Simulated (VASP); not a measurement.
# TaBe (P1) in VASP: further runs

The runs below take TaBe through single point, with PBE, LDA.

All numbers are computed with VASP 6.6.1; they aren't measurements. Logs are shortened: lines on timing, memory, paths and dates and some standing lists are left out, and cuts for length are marked.

**1. The cell of the first run**

The typed cell holds 2 atoms: a = 3.065 Å, b = 3.065 Å, c = 3.065 Å, α = 60.00°, β = 60.00°, γ = 60.00°.

**2. Single point, PBE**

INCAR reads:

```
  PREC = Accurate
  ENCUT = 600
  EDIFF = 1E-6
  ISMEAR = 1
  SIGMA = 0.1
  LREAL = False
  LASPH = True
  NELM = 120
  ALGO = Normal
  ISIF = 2
  LWAVE = False
  LCHARG = True
  GGA = PE
  LELF = True
  LVHAR = True
  NBANDS = 14
  GGA_COMPAT = False
```

KPOINTS reads:

```
regular mesh
0
Gamma
  8 8 8
```

POSCAR reads:

```
TaBe
1.0
    0.0000000000      2.1670045700      2.1670045700
    2.1670045700      0.0000000000      2.1670045700
    2.1670045700      2.1670045700      0.0000000000
Ta Be
1 1
Direct
    0.5019690000      0.5072960000      0.5058110000
    0.0107200000     -0.0119940000      0.0008730000
```

Potentials or basis: VASP PAW PBE potentials, release 64 (Ta_pv, Be).

Run with:

```console
> cat potpaw_PBE.64/Ta_pv/POTCAR potpaw_PBE.64/Be/POTCAR > POTCAR
> mpirun -np 1 vasp_std > vasp.out
```

OUTCAR:

```text
PREC = Accurate
   ENCUT = 600
   EDIFF = 1E-6
   ISMEAR = 1
   LREAL = False
   LASPH = True
   NELM = 120
   ISIF = 2
   GGA = PE

 ion  position               nearest neighbor table
   1  0.502  0.507  0.506-   2 2.11   2 2.14   2 2.16   2 2.18   2 2.19   2 2.22
   2  0.011  0.988  0.001-   1 2.11   1 2.14   1 2.16   1 2.18   1 2.19   1 2.22

  LATTYP: Found a face centered cubic cell.
 ALAT       =     4.3340091400

  Lattice vectors:

 A1 = (   0.0000000000,   2.1670045700,   2.1670045700)
 A2 = (   2.1670045700,   0.0000000000,   2.1670045700)
 A3 = (   2.1670045700,   2.1670045700,   0.0000000000)

Analysis of symmetry for initial positions (statically):
=====================================================================
 Subroutine PRICEL returns:
 Original cell was already a primitive cell.

 Routine SETGRP: Setting up the symmetry group for a
 face centered cubic supercell.

 Subroutine GETGRP returns: Found  1 space group operations
 (whereof  1 operations were pure point group operations)
 out of a pool of 48 trial point group operations.

The static configuration has the point symmetry C_1 .

Analysis of symmetry for dynamics (positions and initial velocities):
=====================================================================
 Subroutine PRICEL returns:
 Original cell was already a primitive cell.

 Routine SETGRP: Setting up the symmetry group for a
 face centered cubic supercell.

 Subroutine GETGRP returns: Found  1 space group operations
 (whereof  1 operations were pure point group operations)
 out of a pool of 48 trial point group operations.

The dynamic configuration has the point symmetry C_1 .

 Subroutine INISYM returns: Found  1 space group operations
 (whereof  1 operations are pure point group operations),
 and found     1 'primitive' translations

----------------------------------------------------------------------------------------

                                     Primitive cell

  volume of cell :      20.3521

  direct lattice vectors                    reciprocal lattice vectors
     0.000000000  2.167004570  2.167004570    -0.230733247  0.230733247  0.230733247
     2.167004570  0.000000000  2.167004570     0.230733247 -0.230733247  0.230733247
     2.167004570  2.167004570  0.000000000     0.230733247  0.230733247 -0.230733247

  length of vectors
     3.064607253  3.064607253  3.064607253     0.399641706  0.399641706  0.399641706

  position of ions in fractional coordinates (direct lattice)
     0.501969000  0.507296000  0.505811000
     0.010720000  0.988006000  0.000873000

  ion indices of the primitive-cell ions
   primitive index   ion index
[... 87 lines left out ...]
   EMIN   =  10.00;   EMAX   =-10.00  energy-range for DOS
   EFERMI =   0.00;   METHOD = LEGACY
   ISMEAR =     1;   SIGMA  =   0.10  broadening in eV -4-tet -1-fermi 0-gaus
   EFERMI_NEDOS =   21; number of points for ismear=-14 and -15
   IALGO  =     38    algorithm
   IMIX   =      4    mixing-type and parameters
     AMIX     =   0.40;   BMIX     =  1.00
     AMIX_MAG =   1.60;   BMIX_MAG =  1.00
  volume/ion in A,a.u.               =      10.18        68.67
  Fermi-wavevector in a.u.,A,eV,Ry     =   1.409893  2.664311 27.045633  1.987798
  Thomas-Fermi vector in A             =   2.531902
   LORBIT       =      0    0 simple, 1 ext, 2 COOP (PROOUT), +10 PAW based schemes
   GGA     = PE    functional components
   LHFCALC =     F    Hartree Fock is set to
   AEXX    =    0.0000 exact exchange contribution
   IVDW    =     0    specifies the selected vdW correction
   LEPSILON=     F    determine dielectric tensor
   LRPA    =     F    only Hartree local field effects (RPA)
 non-spin polarized calculation
 Methfessel and Paxton  Order N= 1 SIGMA  =   0.10
  energy-cutoff  :      600.00
  volume of cell :       20.35
 maximum number of plane-waves:       700
   NGX = 13   NGY = 13   NGZ = 13

 number of electron      13.0000000 magnetization

 Free energy of the ion-electron system (eV)
  ---------------------------------------------------
  ext. energy  EPLUGINS =         0.00000000
  ---------------------------------------------------
  free energy    TOTEN  =       -13.25063594 eV

  energy without entropy =      -13.24820386  energy(sigma->0) =      -13.24982524

 E-fermi :   7.0448     XC(G=0): -13.1439

 val. band max:        7.0447231788   @ k =   0.2500  -0.2500  -0.3750
 cond. band min:       7.0469759333   @ k =  -0.2500  -0.3750   0.2500
 fundamental gap:      0.0022527544
 Fermi energy:         7.0448005707

 k-point     1 :       0.0000    0.0000    0.0000
  band No.  band energies     occupation
      1     -25.3289      2.00000
      2     -25.3250      2.00000
      3     -25.3243      2.00000
      4      -1.8910      2.00000
      5       7.6533     -0.00000
      6       7.6566     -0.00000
      7       7.6759     -0.00000
      8       9.9232      0.00000
      9       9.9667      0.00000
     10      14.5258      0.00000
     11      14.5335      0.00000
     12      14.5724      0.00000
     13      18.9988      0.00000
     14      22.9102      0.00000
[... 377 lines left out ...]
      1     -25.7039      2.00000
      2     -25.4291      2.00000
      3     -25.4104      2.00000
      4      -0.1500      2.00000
      5       5.9322      2.00000
      6       6.2680      2.00000
      7       7.6063     -0.00000
      8       8.7708     -0.00000
      9      10.6384      0.00000
     10      15.6517      0.00000
     11      17.2233      0.00000
     12      20.6997      0.00000
     13      22.6656      0.00000
     14      22.9102      0.00000

 [... further k-points ...]

------------------------ aborting loop because EDIFF is reached ----------------------------------------

  FORCE on cell =-STRESS in cart. coord.  units (eV):
  Direction    XX          YY          ZZ          XY          YZ          ZX
  --------------------------------------------------------------------------------------
  -------------------------------------------------------------------------------------
  Total       11.7892959     11.6425941     11.6669364      0.0157299      0.0070366     -0.0434593
  in kB      928.0876063    916.5388175    918.4551077      1.2383036      0.5539435     -3.4212398
  external PRESSURE =     921.0271772 kB  Pullay stress =       0.0000000 kB

 VOLUME and BASIS-vectors are now :
 -----------------------------------------------------------------------------
  energy-cutoff  :      600.00
  volume of cell :       20.35
      direct lattice vectors                 reciprocal lattice vectors
     0.000000000  2.167004570  2.167004570    -0.230733247  0.230733247  0.230733247
     2.167004570  0.000000000  2.167004570     0.230733247 -0.230733247  0.230733247
     2.167004570  2.167004570  0.000000000     0.230733247  0.230733247 -0.230733247

 POSITION                                       TOTAL-FORCE (eV/Angst)
 -----------------------------------------------------------------------------------
      2.19541      2.18386      2.18708        -1.067012      0.167184     -0.462471
      2.14291      0.02512      2.16424         1.067012     -0.167184      0.462471
 -----------------------------------------------------------------------------------
    total drift:                                0.000010     -0.000033     -0.000043

  FREE ENERGIE OF THE ION-ELECTRON SYSTEM (eV)
  ---------------------------------------------------
  free  energy   TOTEN  =       -13.2506359363 eV

  energy  without entropy=      -13.2482038555  energy(sigma->0) =      -13.24982524
```

OSZICAR:

```text
N       E                     dE             d eps       ncg     rms          rms(c)
DAV:   1     0.817746927202E+02    0.81775E+02   -0.78221E+03  7296   0.102E+03
DAV:   2    -0.130677483602E+02   -0.94842E+02   -0.91517E+02  8432   0.285E+02
DAV:   3    -0.147517829102E+02   -0.16840E+01   -0.16745E+01  9446   0.339E+01
DAV:   4    -0.147574330404E+02   -0.56501E-02   -0.56490E-02  8170   0.222E+00
DAV:   5    -0.147574651577E+02   -0.32117E-04   -0.32111E-04  9624   0.149E-01    0.239E+01
DAV:   6    -0.134584142046E+02    0.12991E+01   -0.14161E+00  9362   0.113E+01    0.101E+01
DAV:   7    -0.132560549369E+02    0.20236E+00   -0.56784E-01  9242   0.637E+00    0.139E+00
DAV:   8    -0.132505988387E+02    0.54561E-02   -0.33062E-02  8300   0.130E+00    0.288E-01
DAV:   9    -0.132506646936E+02   -0.65855E-04   -0.23143E-04  9206   0.129E-01    0.446E-02
DAV:  10    -0.132506361074E+02    0.28586E-04   -0.18898E-05  8198   0.479E-02    0.818E-03
DAV:  11    -0.132506359363E+02    0.17106E-06   -0.26043E-06  8690   0.150E-02
   1 F= -.13250636E+02 E0= -.13249825E+02  d E =-.243208E-02
```

stdout:

```text
POSCAR found type information on POSCAR TaBe
 POSCAR found :  2 types and       2 ions
 scaLAPACK will be used
 LDA part: xc-table for (Slater+PW92), standard interpolation
 POSCAR, INCAR and KPOINTS ok, starting setup
 FFT: planning ... GRIDC
 FFT: planning ... GRID_SOFT
 FFT: planning ... GRID
 WAVECAR not read
 entering main loop
```

Run time: 48 s. Hardware: 1 thread of Intel Xeon 8481C, shared host; peak memory 0.22 GiB.

What came out:

- Free energy: -13.2506 eV
- Pressure: 92.1 GPa
- Largest force: 1.175 eV/Å
- Band gap on the k mesh: zero (an odd number of electrons rules out a gap without spin polarisation)

Forces in eV/Å, atoms in the order of the input:
```
Ta  -1.067  0.167 -0.462
Be   1.067 -0.167  0.462
```

Stress tensor (GPa, compression positive):
```
92.81  0.12 -0.34
 0.12 91.65  0.06
-0.34  0.06 91.85
```

Caveat: the cell stands under pressure; spin-orbit coupling is left out, which moves the levels of the heavy elements; forces of over 1 eV/Å act on the atoms, so gaps and moduli don't describe the material at rest.

**3. Single point, LDA**

INCAR reads:

```
  PREC = Accurate
  ENCUT = 600
  EDIFF = 1E-6
  ISMEAR = 1
  SIGMA = 0.05
  LREAL = F
  LASPH = T
  NELM = 120
  ALGO = Normal
  ISIF = 2
  LWAVE = F
  LCHARG = T
  GGA = CA
  LELF = T
  LVHAR = T
  NBANDS = 14
  GGA_COMPAT = F
```

KPOINTS reads:

```
Automatic mesh
0
Gamma
  8 8 8
```

POSCAR is that of step 2.

Potentials or basis: VASP PAW LDA potentials, release 64 (Ta_pv, Be).

Run with:

```console
> cat potpaw_LDA.64/Ta_pv/POTCAR potpaw_LDA.64/Be/POTCAR > POTCAR
> mpirun -np 1 vasp_std > vasp.out
```

OUTCAR:

```text
PREC = Accurate
   ENCUT = 600
   EDIFF = 1E-6
   ISMEAR = 1
   LREAL = F
   LASPH = T
   NELM = 120
   ISIF = 2
   GGA = CA

 ion  position               nearest neighbor table
   1  0.502  0.507  0.506-   2 2.11   2 2.14   2 2.16   2 2.18   2 2.19   2 2.22
   2  0.011  0.988  0.001-   1 2.11   1 2.14   1 2.16   1 2.18   1 2.19   1 2.22

  LATTYP: Found a face centered cubic cell.
 ALAT       =     4.3340091400

  Lattice vectors:

[... 592 lines left out ...]

 [... further k-points ...]

------------------------ aborting loop because EDIFF is reached ----------------------------------------

  FORCE on cell =-STRESS in cart. coord.  units (eV):
  Direction    XX          YY          ZZ          XY          YZ          ZX
  --------------------------------------------------------------------------------------
  -------------------------------------------------------------------------------------
  Total       10.0235622      9.9124705      9.9322805      0.0176886      0.0077657     -0.0490495
  in kB      789.0839233    780.3384651    781.8979625      1.3924962      0.6113385     -3.8613183
  external PRESSURE =     783.7734503 kB  Pullay stress =       0.0000000 kB

 VOLUME and BASIS-vectors are now :
 -----------------------------------------------------------------------------
  energy-cutoff  :      600.00
  volume of cell :       20.35
      direct lattice vectors                 reciprocal lattice vectors
     0.000000000  2.167004570  2.167004570    -0.230733247  0.230733247  0.230733247
     2.167004570  0.000000000  2.167004570     0.230733247 -0.230733247  0.230733247
     2.167004570  2.167004570  0.000000000     0.230733247  0.230733247 -0.230733247

 POSITION                                       TOTAL-FORCE (eV/Angst)
 -----------------------------------------------------------------------------------
      2.19541      2.18386      2.18708        -1.024196      0.161172     -0.445652
      2.14291      0.02512      2.16424         1.024196     -0.161172      0.445652
 -----------------------------------------------------------------------------------
    total drift:                                0.000011     -0.000039     -0.000020

  FREE ENERGIE OF THE ION-ELECTRON SYSTEM (eV)
  ---------------------------------------------------
  free  energy   TOTEN  =       -15.0481745234 eV

  energy  without entropy=      -15.0467108819  energy(sigma->0) =      -15.04768664
```

OSZICAR:

```text
N       E                     dE             d eps       ncg     rms          rms(c)
DAV:   1     0.785982258338E+02    0.78598E+02   -0.78847E+03  7296   0.103E+03
DAV:   2    -0.149954140789E+02   -0.93594E+02   -0.90408E+02  8420   0.277E+02
DAV:   3    -0.166156727324E+02   -0.16203E+01   -0.16136E+01  9494   0.329E+01
DAV:   4    -0.166200493509E+02   -0.43766E-02   -0.43760E-02  8176   0.194E+00
DAV:   5    -0.166200645786E+02   -0.15228E-04   -0.15225E-04  9352   0.110E-01    0.235E+01
DAV:   6    -0.152690040365E+02    0.13511E+01   -0.14995E+00  9164   0.107E+01    0.982E+00
DAV:   7    -0.150576901234E+02    0.21131E+00   -0.59967E-01  8630   0.598E+00    0.112E+00
DAV:   8    -0.150486360761E+02    0.90540E-02   -0.29112E-02  8012   0.158E+00    0.594E-01
DAV:   9    -0.150481911688E+02    0.44491E-03   -0.71179E-04  9038   0.247E-01    0.445E-02
DAV:  10    -0.150481749695E+02    0.16199E-04   -0.40103E-05  8474   0.601E-02    0.122E-02
DAV:  11    -0.150481745234E+02    0.44614E-06   -0.44557E-06  8600   0.190E-02
   1 F= -.15048175E+02 E0= -.15047687E+02  d E =-.146364E-02
```

stdout:

```text
POSCAR found type information on POSCAR TaBe
 POSCAR found :  2 types and       2 ions
 scaLAPACK will be used
 LDA part: xc-table for (Slater(with rela. corr.)+CA(PZ))
 , standard interpolation
 POSCAR, INCAR and KPOINTS ok, starting setup
 FFT: planning ... GRIDC
 FFT: planning ... GRID_SOFT
 FFT: planning ... GRID
 WAVECAR not read
 entering main loop
```

Run time: 30 s. Hardware: 1 thread of Intel Xeon 8481C, shared host; peak memory 0.21 GiB.

What came out:

* Free energy: -15.0482 eV
* Pressure: 78.4 GPa
* Largest force: 1.129 eV/Å
* Band gap on the k mesh: zero (an odd number of electrons rules out a gap without spin polarisation)

Forces in eV/Å, atoms in the order of the input:
```
Ta  -1.024  0.161 -0.446
Be   1.024 -0.161  0.446
```

Levels at points of the mesh, in eV from the Fermi level:
```tsv
k point	band 4	band 5	band 6	band 7	band 8	band 9	band 10	band 11
(0.00, 0.00, 0.00)	-8.78	0.56	0.56	0.58	2.84	2.89	7.44	7.45
(0.50, 0.00, 0.00)	-5.96	-1.78	-1.77	-0.34	5.53	5.54	7.98	11.20
(0.00, 0.50, 0.00)	-5.96	-1.79	-1.79	-0.34	5.53	5.54	8.00	11.24
(0.00, 0.00, 0.50)	-5.96	-1.78	-1.77	-0.34	5.53	5.53	7.98	11.20
(0.50, 0.50, 0.50)	-5.96	-1.79	-1.78	-0.34	5.53	5.54	7.99	11.22
(0.50, 0.50, 0.00)	-4.97	-3.03	-0.11	4.63	4.77	5.29	6.82	6.82
(0.00, 0.50, 0.50)	-4.98	-3.02	-0.10	4.72	4.75	5.19	6.82	6.82
(0.50, 0.00, 0.50)	-4.97	-3.03	-0.11	4.60	4.79	5.31	6.82	6.82
```

Caveat: the cell stands under pressure; spin-orbit coupling is left out, which moves the levels of the heavy elements; forces of over 1 eV/Å act on the atoms, so gaps and moduli don't describe the material at rest.
